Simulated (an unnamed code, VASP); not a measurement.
Fe2O3: VASP beside the unnamed code

Contents of INCAR:

```
  ALGO = Normal
  EDIFF = 1E-8
  ENCUT = 520
  GGA = PE
  GGA_COMPAT = False
  ISIF = 2
  ISMEAR = 0
  ISPIN = 2
  LASPH = True
  LCHARG = False
  LDAU = True
  LDAUJ = 0 0
  LDAUL = 2 -1
  LDAUPRINT = 1
  LDAUTYPE = 2
  LDAUU = 4 0
  LEFG = True
  LMAXMIX = 4
  LORBIT = 11
  LREAL = False
  LWAVE = False
  MAGMOM = 4.19 -4.19 4.19 -4.19 0 0 0 0 0 0
  NBANDS = 65
  NELM = 200
  PREC = Accurate
  SIGMA = 0.05
```

KPOINTS

```
k-points
0
Gamma
  4 4 4
```

POSCAR

```
Fe2O3
1.0
    2.5520435564      1.4734230344      4.6474546616
   -2.5520435564      1.4734230344      4.6474546616
    0.0000000000     -2.9468460685      4.6474546617
Fe O
4 6
Direct
    0.3553279754      0.3553279754      0.3553279754
    0.1446720254      0.1446720254      0.1446720254
    0.6446720246      0.6446720246      0.6446720246
    0.8553279746      0.8553279746      0.8553279746
    0.5555685399      0.9444314587      0.2500000014
    0.2500000014      0.5555685399      0.9444314587
    0.9444314587      0.2500000014      0.5555685399
    0.4444314601      0.0555685413      0.7499999986
    0.7499999986      0.4444314601      0.0555685413
    0.0555685413      0.7499999986      0.4444314601
```

Input for the unnamed code:

```yaml
crystal:
  lattice:
    - [2.5520435564, 1.4734230344, 4.6474546616]
    - [-2.5520435564, 1.4734230344, 4.6474546616]
    - [0.0, -2.9468460685, 4.6474546617]
  atoms:
    - { symbol: Fe, position: [0.3553279754, 0.3553279754, 0.3553279754], spin: 4.19 }
    - { symbol: Fe, position: [0.1446720254, 0.1446720254, 0.1446720254], spin: -4.19 }
    - { symbol: Fe, position: [0.6446720246, 0.6446720246, 0.6446720246], spin: 4.19 }
    - { symbol: Fe, position: [0.8553279746, 0.8553279746, 0.8553279746], spin: -4.19 }
    - { symbol: O, position: [0.5555685399, 0.9444314587, 0.2500000014] }
    - { symbol: O, position: [0.2500000014, 0.5555685399, 0.9444314587] }
    - { symbol: O, position: [0.9444314587, 0.2500000014, 0.5555685399] }
    - { symbol: O, position: [0.4444314601, 0.0555685413, 0.7499999986] }
    - { symbol: O, position: [0.7499999986, 0.4444314601, 0.0555685413] }
    - { symbol: O, position: [0.0555685413, 0.7499999986, 0.4444314601] }
basis:
  ecutwfc: 420
  ecutrho_ratio: 4
kpoints:
  mp_grid: { grid: [4, 4, 4] }
hamiltonian:
  xc: pbe
  hubbard: { sites: [{ species: Fe, l: d, u_eff: 4.0 }] }
  pseudopotentials: { kind: paw, frozen_core: stored }
scf:
  occupations: { method: gaussian, width: 0.05 }
  lower_state_search: "off"
output:
  forces: true
  stress: true
  eigenvalues: true
  populations: true
  hubbard: { sites: [{ species: Fe, l: d }] }
  efg:
    contact_densities: true
    quadrupole_moments_barn: { O: -0.02558, Fe: 0.16 }
magnetization:
  spin_polarized: true
checkpoint:
  read: start.run
  write: ck
  compress: false
  write_wavefunctions: false
  write_every: 100000
```

Alike in both runs: task electric field gradients; functional PBE; k mesh 4 × 4 × 4; occupations gaussian, width 0.05 eV; collinear spin; Hubbard terms Fe d U = 4.0 eV.

|  | VASP | unnamed code |
| --- | --- | --- |
| version | VASP 6.6.1 | unnamed code |
| potentials or method | VASP PAW PBE potentials, release 64 (Fe_sv, O) | scalar-relativistic, plane waves, PAW |
| plane-wave cutoff (eV) | 520 | 420 |
| valence electrons in the cell | 100 | 100 |

The unnamed code gave:

* gap on the k mesh at the Fermi level (eV): 2.11
* least direct gap on the mesh (eV): 2.17
* rms of the force components (eV/Å): 0.000
* net moment per atom (μB): 0.00
* size of the moment on the site where the two differ most (μB): 3.81
* size of Vzz on the site where it differs most (V/Å²): 43.5

Problem. Which values does VASP return?

Solution. gap on the k mesh at the Fermi level (eV): 2.15; least direct gap on the mesh (eV): 2.19; rms of the force components (eV/Å): 0.022; net moment per atom (μB): 0.00; size of the moment on the site where the two differ most (μB): 4.03; size of Vzz on the site where it differs most (V/Å²): 38.2.

Site moments also hang on the region over which each program counts them. The programs project onto different local orbitals, so the same U acts differently, and such runs can settle in different states. Atom by atom the forces differ by 0.022 eV/Å (rms over components). The unnamed code's warnings: stability check not made.

How long it took:

|  | VASP | unnamed code |
| --- | --- | --- |
| wall time | not given | 7.2 s |
| run on | 1 core | 4 threads |
| processor | Intel Xeon 6975P-C (Granite Rapids) | Intel Xeon Platinum 8259CL (Skylake/Cascade Lake) |
| launch command | `mpirun -np 1 vasp_std > vasp.out` | `dft run input.yaml --threads 4 --pin off --max-ram 10240MiB --backend cpu --events-out ev --progress --plain --runs-dir out` |

Each run was timed once on a shared host, so it is rough. A run may also have computed things that aren't shown. The unnamed code was a development build.
